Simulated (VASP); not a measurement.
# CO2 (Pa-3) in VASP: single point with PBE+D4

Aim: the single point of CO2 with PBE+D4.

All numbers are computed with VASP 6.6.1; they aren't measurements. Logs are shortened: lines on timing, memory, paths and dates and some standing lists are left out, and cuts for length are marked.

**1. The cell of the first run**

It takes space group Pa-3 (No. 205, cubic). Conventional cell: a = 5.288 Å, b = 5.288 Å, c = 5.288 Å, α = 90.00°, β = 90.00°, γ = 90.00°. Within 1.6 Å of C (site symmetry -3) lie 2 O at 1.17 Å. O (site symmetry 3) has 1 C at 1.17 Å within 1.6 Å.

**2. Single point, PBE+D4**

Input file INCAR:

```
PREC     = Accurate       # precision mode
ENCUT    = 1340           # plane-wave cutoff, eV
EDIFF    = 1E-6           # SCF threshold, eV
ISMEAR   = 0              # smearing method
SIGMA    = 0.1            # smearing width, eV
LREAL    = F              # projectors in reciprocal space
LASPH    = T              # aspherical terms in the spheres
NELM     = 120            # most SCF steps
ALGO     = Normal         # electronic algorithm
ISIF     = 2              # what is computed and relaxed
LWAVE    = F              # write WAVECAR
LCHARG   = F              # write CHGCAR
GGA      = PE             # functional
IVDW     = 13             # dispersion correction
NBANDS   = 44             # bands
GGA_COMPAT= F
```

Input file KPOINTS:

```
Automatic mesh
0
Gamma
  4 4 4
```

Input file POSCAR:

```
CO2
1.0
    5.2876372084      0.0000000000      0.0000000000
    0.0000000000      5.2876372084      0.0000000000
    0.0000000000      0.0000000000      5.2876372084
C O
4 8
Direct
    0.0000000000      0.0000000000      0.0000000000
    0.5000000000      0.0000000000      0.5000000000
    0.5000000000      0.5000000000      0.0000000000
    0.0000000000      0.5000000000      0.5000000000
    0.1273345618      0.1273345618      0.1273345618
    0.3726654382      0.8726654382      0.6273345618
    0.6273345618      0.3726654382      0.8726654382
    0.8726654382      0.6273345618      0.3726654382
    0.8726654382      0.8726654382      0.8726654382
    0.6273345618      0.1273345618      0.3726654382
    0.3726654382      0.6273345618      0.1273345618
    0.1273345618      0.3726654382      0.6273345618
```

Potentials or basis: VASP PAW PBE potentials, release 64 (C_h, O_h).

Launch:

```sh
$ cat potpaw_PBE.64/C_h/POTCAR potpaw_PBE.64/O_h/POTCAR > POTCAR
$ mpirun -np 1 vasp_std > vasp.out
```

OUTCAR:

```text
PREC = Accurate
   ENCUT = 1340
   EDIFF = 1E-6
   ISMEAR = 0
   LREAL = F
   LASPH = T
   NELM = 120
   ISIF = 2
   GGA = PE
   IVDW = 13

 ion  position               nearest neighbor table
   1  0.000  0.000  0.000-   5 1.17   9 1.17
   2  0.500  0.000  0.500-   6 1.17  10 1.17
   3  0.500  0.500  0.000-   7 1.17  11 1.17
   4  0.000  0.500  0.500-   8 1.17  12 1.17
   5  0.127  0.127  0.127-   1 1.17
   6  0.373  0.873  0.627-   2 1.17
   7  0.627  0.373  0.873-   3 1.17
   8  0.873  0.627  0.373-   4 1.17
   9  0.873  0.873  0.873-   1 1.17
  10  0.627  0.127  0.373-   2 1.17
  11  0.373  0.627  0.127-   3 1.17
  12  0.127  0.373  0.627-   4 1.17

  LATTYP: Found a simple cubic cell.
 ALAT       =     5.2876372084

  Lattice vectors:

 A1 = (   5.2876372084,   0.0000000000,   0.0000000000)
 A2 = (   0.0000000000,   5.2876372084,   0.0000000000)
 A3 = (   0.0000000000,   0.0000000000,   5.2876372084)

Analysis of symmetry for initial positions (statically):
=====================================================================
 Subroutine PRICEL returns:
 Original cell was already a primitive cell.

 Routine SETGRP: Setting up the symmetry group for a
 simple cubic supercell.

 Subroutine GETGRP returns: Found 24 space group operations
 (whereof  6 operations were pure point group operations)
 out of a pool of 48 trial point group operations.

The static configuration has the point symmetry S_6 .
 The point group associated with its full space group is T_h .

Analysis of symmetry for dynamics (positions and initial velocities):
=====================================================================
 Subroutine PRICEL returns:
 Original cell was already a primitive cell.

 Routine SETGRP: Setting up the symmetry group for a
 simple cubic supercell.

 Subroutine GETGRP returns: Found 24 space group operations
 (whereof  6 operations were pure point group operations)
 out of a pool of 48 trial point group operations.

The dynamic configuration has the point symmetry S_6 .
 The point group associated with its full space group is T_h .

 Subroutine INISYM returns: Found 24 space group operations
 (whereof  6 operations are pure point group operations),
 and found     1 'primitive' translations

----------------------------------------------------------------------------------------

                                     Primitive cell

  volume of cell :     147.8376

  direct lattice vectors                    reciprocal lattice vectors
     5.287637208  0.000000000  0.000000000     0.189120388  0.000000000  0.000000000
     0.000000000  5.287637208  0.000000000     0.000000000  0.189120388  0.000000000
     0.000000000  0.000000000  5.287637208     0.000000000  0.000000000  0.189120388

  length of vectors
     5.287637208  5.287637208  5.287637208     0.189120388  0.189120388  0.189120388

  position of ions in fractional coordinates (direct lattice)
     0.000000000  0.000000000  0.000000000
     0.500000000  0.000000000  0.500000000
     0.500000000  0.500000000  0.000000000
     0.000000000  0.500000000  0.500000000
     0.127334562  0.127334562  0.127334562
     0.372665438  0.872665438  0.627334562
     0.627334562  0.372665438  0.872665438
     0.872665438  0.627334562  0.372665438
     0.872665438  0.872665438  0.872665438
     0.627334562  0.127334562  0.372665438
     0.372665438  0.627334562  0.127334562
     0.127334562  0.372665438  0.627334562

  ion indices of the primitive-cell ions
   primitive index   ion index
                 1           1
                 2           2
                 3           3
                 4           4
                 5           5
                 6           6
                 7           7
                 8           8
                 9           9
                10          10
                11          11
                12          12

----------------------------------------------------------------------------------------

 KPOINTS: Automatic mesh

Automatic generation of k-mesh.
 Grid dimensions read from file:
 generate k-points for:    4    4    4

 Generating k-lattice:

  Cartesian coordinates                     Fractional coordinates (reciprocal lattice)
     0.047280097  0.000000000  0.000000000     0.250000000  0.000000000  0.000000000
     0.000000000  0.047280097  0.000000000     0.000000000  0.250000000  0.000000000
     0.000000000  0.000000000  0.047280097     0.000000000  0.000000000  0.250000000

  Length of vectors
     0.047280097  0.047280097  0.047280097

  Shift w.r.t. Gamma in fractional coordinates (k-lattice)
     0.000000000  0.000000000  0.000000000

 Subroutine IBZKPT returns following result:
 ===========================================

 Found     11 irreducible k-points:

 Following reciprocal coordinates:
            Coordinates               Weight
  0.000000  0.000000  0.000000      1.000000
  0.250000  0.000000  0.000000      6.000000
  0.500000  0.000000  0.000000      3.000000
  0.250000  0.250000  0.000000     12.000000
  0.500000  0.250000  0.000000      6.000000
 -0.250000  0.500000  0.000000      6.000000
  0.500000  0.500000  0.000000      3.000000
  0.250000  0.250000  0.250000      8.000000
  0.500000  0.250000  0.250000     12.000000
  0.500000  0.500000  0.250000      6.000000
  0.500000  0.500000  0.500000      1.000000
   k-points           NKPTS =     11   k-points in BZ     NKDIM =     11   number of bands    NBANDS=     44
   number of dos      NEDOS =    301   number of ions     NIONS =     12
   total plane-waves  NPLWV = 262144
   dimension x,y,z NGX =    64 NGY =   64 NGZ =   64
   dimension x,y,z NGXF=   128 NGYF=  128 NGZF=  128
   ions per type =               4   8
   NGX,Y,Z   is equivalent  to a cutoff of  20.12, 20.12, 20.12 a.u.
   NGXF,Y,Z  is equivalent  to a cutoff of  40.24, 40.24, 40.24 a.u.
 SYSTEM =  unknown system
   PREC   = accura    normal or accurate (medium, high low for compatibility)
   ISTART =      0    job   : 0-new  1-cont  2-samecut
   ICHARG =      2    charge: 1-file 2-atom 10-const
   ISPIN  =      1    spin polarized calculation?
   LNONCOLLINEAR =      F non collinear calculations
   LSORBIT =      F    spin-orbit coupling
   LASPH  =      T    aspherical Exc in radial PAW
   ENCUT  = 1340.0 eV  98.49 Ry    9.92 a.u.  15.78 15.78 15.78*2*pi/ulx,y,z
   NELM   =    120;   NELMIN=  2; NELMDL= -5     # of ELM steps
   EDIFF  = 0.1E-05   stopping-criterion for ELM
   LREAL  =      F    real-space projection
   EDIFFG = 0.1E-04   stopping-criterion for IOM
   NSW    =      0    number of steps for IOM
   IBRION =     -1    ionic relax: 0-MD 1-quasi-New 2-CG
   NFREE  =      0    steps in history (QN), initial steepest desc. (CG)
   ISIF   =      2    stress and relaxation
   ISYM   =      2    0-nonsym 1-usesym 2-fastsym
   POTIM  = 0.5000    time-step for ionic-motion
   TEBEG  =    0.0;   TEEND  =   0.0 temperature during run
   PSTRESS=    0.0 pullay stress
   NELECT =      64.0000    total number of electrons
   NUPDOWN=      -1.0000    fix difference up-down
   EMIN   =  10.00;   EMAX   =-10.00  energy-range for DOS
   EFERMI =   0.00;   METHOD = LEGACY
   ISMEAR =     0;   SIGMA  =   0.10  broadening in eV -4-tet -1-fermi 0-gaus
   EFERMI_NEDOS =   21; number of points for ismear=-14 and -15
   IALGO  =     38    algorithm
   IMIX   =      4    mixing-type and parameters
     AMIX     =   0.40;   BMIX     =  1.00
     AMIX_MAG =   1.60;   BMIX_MAG =  1.00
  volume/ion in A,a.u.               =      12.32        83.14
  Fermi-wavevector in a.u.,A,eV,Ry     =   1.238435  2.340303 20.867540  1.533721
  Thomas-Fermi vector in A             =   2.372960
   LORBIT       =      0    0 simple, 1 ext, 2 COOP (PROOUT), +10 PAW based schemes
   GGA     = PE    functional components
   LHFCALC =     F    Hartree Fock is set to
   AEXX    =    0.0000 exact exchange contribution
   IVDW    =    13    specifies the selected vdW correction
   LEPSILON=     F    determine dielectric tensor
   LRPA    =     F    only Hartree local field effects (RPA)
 non-spin polarized calculation
 Gauss-broadening in eV      SIGMA  =   0.10
  energy-cutoff  :     1340.00
  volume of cell :      147.84
 maximum number of plane-waves:     16560
   NGX = 31   NGY = 31   NGZ = 31

 number of electron      63.9999995 magnetization

 Free energy of the ion-electron system (eV)
  ---------------------------------------------------
  ext. energy  EPLUGINS =         0.00000000
  ---------------------------------------------------
  free energy    TOTEN  =       -92.69814743 eV

  energy without entropy =      -92.69814743  energy(sigma->0) =      -92.69814743

 E-fermi :  -1.3237     XC(G=0):  -8.7554

 val. band max:       -1.8580484497   @ k =   0.0000   0.0000   0.0000
 cond. band min:       5.1723101864   @ k =   0.0000   0.0000   0.0000
 fundamental gap:      7.0303586361
 Fermi energy:        -1.3236610086

 k-point     1 :       0.0000    0.0000    0.0000
  band No.  band energies     occupation
      1     -22.6865      2.00000
      2     -22.2860      2.00000
      3     -22.2860      2.00000
      4     -22.2860      2.00000
      5     -21.4215      2.00000
      6     -21.4215      2.00000
[... 36 lines left out ...]
     43       9.5437      0.00000
     44       9.5437      0.00000

 k-point     2 :       0.2500    0.0000    0.0000
  band No.  band energies     occupation
      1     -22.6339      2.00000
      2     -22.3526      2.00000
      3     -22.2856      2.00000
      4     -22.2856      2.00000
      5     -21.4163      2.00000
      6     -21.4145      2.00000
[... 415 lines left out ...]
 k-point    11 :       0.5000    0.5000    0.5000
  band No.  band energies     occupation
      1     -22.3856      2.00000
      2     -22.3856      2.00000
      3     -22.3856      2.00000
      4     -22.3856      2.00000
      5     -21.3979      2.00000
      6     -21.3979      2.00000
[... 36 lines left out ...]
     43       8.2588      0.00000
     44       8.2588      0.00000

------------------------ aborting loop because EDIFF is reached ----------------------------------------

  DFT-D4 for vdW energy calculation

  Edisp (eV):   -1.09488

  FORCE on cell =-STRESS in cart. coord.  units (eV):
  Direction    XX          YY          ZZ          XY          YZ          ZX
  --------------------------------------------------------------------------------------
  -------------------------------------------------------------------------------------
  Total       2.86363     2.86363     2.86363    -0.00000     0.00000    -0.00000
  in kB      31.03433    31.03433    31.03433    -0.00000     0.00000    -0.00000
  external pressure =       31.03 kB  Pullay stress =        0.00 kB

 VOLUME and BASIS-vectors are now :
 -----------------------------------------------------------------------------
  energy-cutoff  :     1340.00
  volume of cell :      147.84
      direct lattice vectors                 reciprocal lattice vectors
     5.287637208  0.000000000  0.000000000     0.189120388  0.000000000  0.000000000
     0.000000000  5.287637208  0.000000000     0.000000000  0.189120388  0.000000000
     0.000000000  0.000000000  5.287637208     0.000000000  0.000000000  0.189120388

 POSITION                                       TOTAL-FORCE (eV/Angst)
 -----------------------------------------------------------------------------------
      0.00000      0.00000      0.00000         0.000000      0.000000      0.000000
      2.64382      0.00000      2.64382         0.000000      0.000000      0.000000
      2.64382      2.64382      0.00000         0.000000      0.000000      0.000000
      0.00000      2.64382      2.64382         0.000000      0.000000      0.000000
      0.67330      0.67330      0.67330         0.000773      0.000773      0.000773
      1.97052      4.61434      3.31712        -0.000773     -0.000773      0.000773
      3.31712      1.97052      4.61434         0.000773     -0.000773     -0.000773
      4.61434      3.31712      1.97052        -0.000773      0.000773     -0.000773
      4.61434      4.61434      4.61434        -0.000773     -0.000773     -0.000773
      3.31712      0.67330      1.97052         0.000773      0.000773     -0.000773
      1.97052      3.31712      0.67330        -0.000773      0.000773      0.000773
      0.67330      1.97052      3.31712         0.000773     -0.000773      0.000773
 -----------------------------------------------------------------------------------
    total drift:                               -0.000000     -0.000000      0.000000

  FREE ENERGIE OF THE ION-ELECTRON SYSTEM (eV)
  ---------------------------------------------------
  free  energy   TOTEN  =       -93.7930322135 eV

  energy  without entropy=      -93.7930322135  energy(sigma->0) =      -93.79303221
```

It took 3.8 min on 1 thread of Intel Xeon Platinum 8375C at 2.90GHz (Ice Lake), shared host; peak memory 0.65 GiB.

What came out:

- Free energy: -93.7930 eV
- Pressure: 3.1 GPa
- Band gap on the k mesh: 7.03 eV
- Dispersion energy per atom: -0.091 eV

Caveat: the cell stands under pressure. A k mesh can miss the band edges.
